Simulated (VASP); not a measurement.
Here is a VASP 6.6.1 calculation.

The input INCAR:

```
SYSTEM = SiO2
ALGO = Normal
EDIFF = 1E-7
EDIFFG = -0.01
ENCUT = 600
GGA_COMPAT = .FALSE.
IBRION = 2
ISIF = 4
ISMEAR = 0
LASPH = .TRUE.
LCHARG = .FALSE.
LREAL = .FALSE.
LWAVE = .FALSE.
NELM = 120
NELMIN = 4
NSW = 50
PREC = Accurate
SIGMA = 0.02
```

File KPOINTS:

```
k-points
0
G
  6 6 4
  0 0 0
```

The input POSCAR:

```
SiO2
1.0
    4.7041357788      0.0000000000      0.0000000000
   -2.3520678894      4.0739010873      0.0000000000
    0.0000000000      0.0000000000      5.2254485342
Si O
3 6
Direct
    0.4556027182      0.0000000000      0.6666666667
    0.0000000000      0.4556027182      0.3333333333
    0.5443972818      0.5443972818      0.0000000000
    0.4055178568      0.2903967321      0.7678678346
    0.2903967321      0.4055178568      0.2321321654
    0.7096032679      0.1151211247      0.4345345013
    0.5944821432      0.8848788753      0.8987988320
    0.8848788753      0.5944821432      0.1012011680
    0.1151211247      0.7096032679      0.5654654987
```

Potentials or basis: VASP PAW LDA potentials, release 64 (Si, O).

The run is started by

```console
$ cat potpaw_LDA.64/Si/POTCAR potpaw_LDA.64/O/POTCAR > POTCAR
$ mpirun -np 1 vasp_std > vasp.out
```

(1) Predict the band gap on the k mesh.

Answers

(1) 6.15 eV, indirect (least direct gap 6.32 eV).

Cost: the LDA cell relaxation behind this (9 atoms in its input) needed 10 min of wall time on one MPI rank of Intel Xeon 8259CL. The host was shared, so the time is rough.
